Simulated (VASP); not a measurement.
BeSe3:

```
Be Se
1.0
     4.63198    0.00000    0.00000
     0.00000    4.63198    0.00000
     0.00000    0.00000    4.63198
Be Se
1 3
Direct
  0.00000 0.00000 0.00000
  0.00000 0.50000 0.50000
  0.50000 0.00000 0.50000
  0.50000 0.50000 0.00000
```

The cell was generated, and may not be a known phase.

- Program: VASP 6.6.1
- Task: relaxation of cell and atoms
- Functional: PBE
- Potentials or basis: VASP PAW PBE potentials, release 64 (Be, Se)
- Cutoff: 600 eV
- k mesh: 4 × 4 × 4
- Occupations: gaussian, width 0.2 eV
- Spin: no spin polarisation

At the start: pressure -9.9 GPa; volume 24.85 Å³/atom.

Task: Where does the relaxation end?

Result: Over 3 steps the energy falls by 245.4 meV/atom and the volume is 18.75 Å³/atom (-24.5 %); space group Pm-3m (No. 221, to 0.1 Å) before and after.

Step by step:
| step | energy change (eV) | largest force (eV/Å) | pressure (GPa) | volume (Å³) |
| --- | --- | --- | --- | --- |
| 1 | 0.0000 | 0.0000 | -9.89 | 99.38 |
| 2 | -0.9369 | 0.0000 | -3.15 | 78.92 |
| 3 | -0.9815 | 0.0000 | -0.36 | 75.00 |

Final structure:
```xyz
4
Lattice="4.2171 0.0000 0.0000 0.0000 4.2171 0.0000 0.0000 0.0000 4.2171" Properties=species:S:1:pos:R:3 pbc="T T T"
Be    0.0000    0.0000    0.0000
Se    0.0000    2.1085    2.1085
Se    2.1085    0.0000    2.1085
Se    2.1085    2.1085    0.0000
```

Caveat: the volume moved by over 15 % at a fixed basis, so the end points are rough.

Run time: the PBE cell relaxation behind this (4 atoms in its input) took 62 s on one MPI rank of Intel Xeon 8481C. The command was `mpirun -np 1 vasp_std > vasp.out`. The host was shared, so the time is rough.
